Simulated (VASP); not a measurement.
Wanted: the native input for a VASP 6.6.1 run.

* Task: single point
* Functional: LDA
* Potentials or basis: VASP PAW PBE potentials, release 64 (B, Gd, Rh_pv)
* Cutoff: 520 eV
* k mesh: 4 × 4 × 4, shifted
* Occupations: fermi-dirac, width 0.1 eV
* Spin: collinear spin, ferromagnetic start
* Starting moments: [0.0, 0.0, 6.8, 0.0, 0.0, 0.0] μB
* Dipole correction: no
* Further INCAR settings: ALGO = Normal; EDIFF = 1e-06; NBANDS = 48

The structure of GdB2Rh3 lies in POSCAR:

```
GdB2Rh3
1.0
    4.4315630000      0.9300730000      0.1431460000
    0.3677280000      4.2560890000      0.8673400000
    0.4350500000     -0.3104370000      4.2775520000
B Gd Rh
2 1 3
Direct
    0.6504190000      0.4167550000      0.9381300000
    0.8063110000      0.7424500000      0.8499530000
    0.1313710000      0.0925100000      0.7121520000
    0.5410230000      0.4654220000      0.4689420000
    0.5119630000      0.0285930000      0.1778110000
    0.0301580000      0.7021970000      0.2793170000
```

One way to write it, as run:

INCAR

```
SYSTEM = GdB2Rh3
PREC = Accurate
ENCUT = 520
EDIFF = 1E-6
ISMEAR = -1
SIGMA = 0.1
LREAL = .False.
LASPH = .True.
NELM = 150
ALGO = Normal
ISIF = 2
LWAVE = .False.
LCHARG = .False.
ISPIN = 2
MAGMOM = 0 0 6.8 0 0 0
LORBIT = 11
LMAXMIX = 6
GGA = CA
NBANDS = 48
```

KPOINTS

```
Automatic mesh
0
Gamma
  4 4 4
  0.5 0.5 0
```

Potentials or basis: VASP PAW PBE potentials, release 64 (B, Gd, Rh_pv).

Launch:

```bash
$ cat potpaw_PBE.64/B/POTCAR potpaw_PBE.64/Gd/POTCAR potpaw_PBE.64/Rh_pv/POTCAR > POTCAR
$ mpirun -np 1 vasp_std > vasp.out
```

It gave:

```
Pressure                                              : 7.7 GPa
Largest force                                         : 2.906 eV/Å
Net moment                                            : 6.94 μB per cell
Site moments                                          : B -0.01; Gd +6.74; Rh -0.02, +0.00, +0.01 μB
Valence electrons inside the program's atomic spheres : B 1.79, 1.75; Gd 15.40; Rh 14.03, 14.12, 13.93
```

Caveat: the k points lie up to 0.38 Å⁻¹ apart; the PAW data sets were made with another functional, which shifts forces and pressure a little.

Run time: 5.3 min on 1 thread of Intel Xeon 8481C, on a shared host, peak memory 0.32 GiB.
